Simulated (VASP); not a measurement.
A run of VASP 6.6.1 is set up as follows.

File INCAR:

```
SYSTEM = BeZn14O16
PREC = Accurate ; ENCUT = 520
EDIFF = 1E-6 ; ISMEAR = -1
SIGMA = 0.01 ; LREAL = Auto
LASPH = .TRUE. ; NELM = 120
ALGO = Normal ; ISIF = 2
LWAVE = .FALSE. ; LCHARG = .TRUE.
GGA = PE ; LELF = .TRUE.
LVHAR = .TRUE. ; NBANDS = 154
NELECT = 268.0 ; GGA_COMPAT = .FALSE.
```

Contents of KPOINTS:

```
Automatic mesh
0
G
  1 1 1
  0 0 0
```

File POSCAR:

```
BeZn14O16
1.0
    6.5598299800      0.0000000000      0.0000000000
   -3.2799149900      5.6809794100      0.0000000000
    0.0000000000      0.0000000000     10.5880969600
Be Zn O
1 14 16
Direct
    0.4146485736      0.1605224969      0.3086068264
    0.1593922381      0.3155621365     -0.0014969640
    0.3269283929      0.1520239624      0.7393519373
    0.1674873972      0.3136218021      0.4887955805
    0.3377375417      0.6660867303      0.2460173920
    0.1807377217      0.8368310562      0.0242577114
    0.3285658949      0.6553808298      0.7467969013
    0.1694182339      0.8279116435      0.4879985534
    0.8339563678      0.2026601255      0.2655188190
    0.6718117953      0.3215294174     -0.0471433159
    0.8338457761      0.1564145785      0.7334844996
    0.8399540255      0.6937962129      0.2555602778
    0.6614325193      0.8179043902     -0.0034582230
    0.8419891458      0.6735755798      0.7477585472
    0.6669244734      0.8450905475      0.4921110016
    0.3498569224      0.1636033037      0.4467545979
    0.1195033480      0.3701155819      0.1700975167
    0.3245557919      0.1522404743      0.9415491790
    0.1682725031      0.3235931461      0.6817959854
    0.3333266295      0.6517809224      0.4336246653
    0.2170759871      0.8940099292      0.2156297783
    0.3278994946      0.6601780660      0.9332361648
    0.1656798542      0.8217544305      0.6800984187
    0.8366729509      0.1777214679      0.4502612715
    0.6341568466      0.3422335938      0.2410626772
    0.8350725686      0.1392240568      0.9250532024
    0.6669427954      0.3323678654      0.7559113815
    0.8604435414      0.7260195298      0.4329685511
    0.6677907124      0.8388764782      0.1797371149
    0.8539253903      0.6702809014      0.9502389370
    0.6607134284      0.8193787838      0.6838605679
```

Potentials or basis: VASP PAW PBE potentials, release 64 (Be, Zn, O).

Launch:

```sh
$ cat potpaw_PBE.64/Be/POTCAR potpaw_PBE.64/Zn/POTCAR potpaw_PBE.64/O/POTCAR > POTCAR
$ mpirun -np 1 vasp_gam > vasp.out
```

Task: Predict the largest force.

Result: 0.944 eV/Å.

Forces in eV/Å, atoms in the order of the input:
```
Be  -0.500 -0.355 -0.717
Zn   0.009  0.094  0.031
Zn  -0.032  0.024  0.261
Zn   0.082 -0.024 -0.028
Zn   0.038  0.195  0.050
Zn   0.044  0.083  0.166
Zn  -0.003 -0.013  0.070
Zn   0.029 -0.073  0.131
Zn   0.094 -0.396  0.100
Zn  -0.013  0.010  0.134
Zn  -0.010  0.018  0.012
Zn   0.167 -0.198  0.043
Zn   0.026  0.075  0.054
Zn   0.005  0.036  0.036
Zn   0.036 -0.062  0.046
O   -0.030 -0.135 -0.578
O   -0.165  0.165  0.053
O   -0.025  0.022 -0.178
O    0.019  0.039 -0.032
O    0.000  0.052  0.078
O    0.044  0.416  0.148
O    0.030  0.057  0.100
O    0.023  0.069  0.065
O    0.123 -0.048 -0.045
O   -0.122 -0.176 -0.360
O   -0.032  0.052  0.029
O    0.039  0.011 -0.048
O    0.021 -0.172  0.148
O    0.069  0.182  0.132
O    0.034 -0.008  0.077
O   -0.001  0.062  0.023
```

Caveat: the k points lie up to 1.11 Å⁻¹ apart; the cell carries a net charge on a neutralising background, which shifts energy and pressure.

Cost: the PBE single point behind this (31 atoms in its input) took 2.8 min of wall time on one MPI rank of AMD EPYC 7R43 (Zen 3). The host was shared, so the time is rough.
